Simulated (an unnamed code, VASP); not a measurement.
# One calculation of CdSe, two programs

```xyz
2
Lattice="0.0000 2.8740 2.8740 2.8740 0.0000 2.8740 2.8740 2.8740 0.0000" Properties=species:S:1:pos:R:3 pbc="T T T"
Cd    0.0000    0.0000    0.0000
Se    2.8740    2.8740    2.8740
```

Alike in both runs: functional PBE-based screened hybrid with a share of 0.25 of exact exchange and HFSCREEN = 0.3; k mesh 4 × 4 × 4; occupations fermi-dirac, width 0.05 eV; no spin polarisation.

|  | VASP | unnamed code |
| --- | --- | --- |
| version | VASP 6.6.1 | unnamed code |
| potentials or method | VASP PAW PBE potentials, release 64 (Cd, Se) | unnamed-code PAW |
| plane-wave cutoff (eV) | 520 | 420 |
| valence electrons in the cell | 18 | 36 |
| task | single point | band structure |

The unnamed code gave:

* pressure (GPa): -1.4

Task: Estimate VASP's values.

Result: Pressure (GPa): -1.2.

VASP's potentials were made for PBE, not for PBE-based screened hybrid. VASP's potentials hold 18 valence electrons a cell and the unnamed code's 36, so a difference there can come from the potentials and not from the codes.

The k mesh is coarse, so the values compare programs but aren't converged.

Run times:

|  | VASP | unnamed code |
| --- | --- | --- |
| wall time | not given | 45 s |
| run on | 1 core | 2 threads |
| processor | Intel Xeon Platinum 8375C (Ice Lake) | AMD EPYC 7R13 (Zen 3) |
| GPUs | none | 1 NVIDIA H100 GPU |
| launch command | `mpirun -np 1 vasp_std > vasp.out` | not recorded |

Each time is that of a single run on a shared host, so it is rough. A run may also have computed things that aren't shown. The unnamed code was a development build.
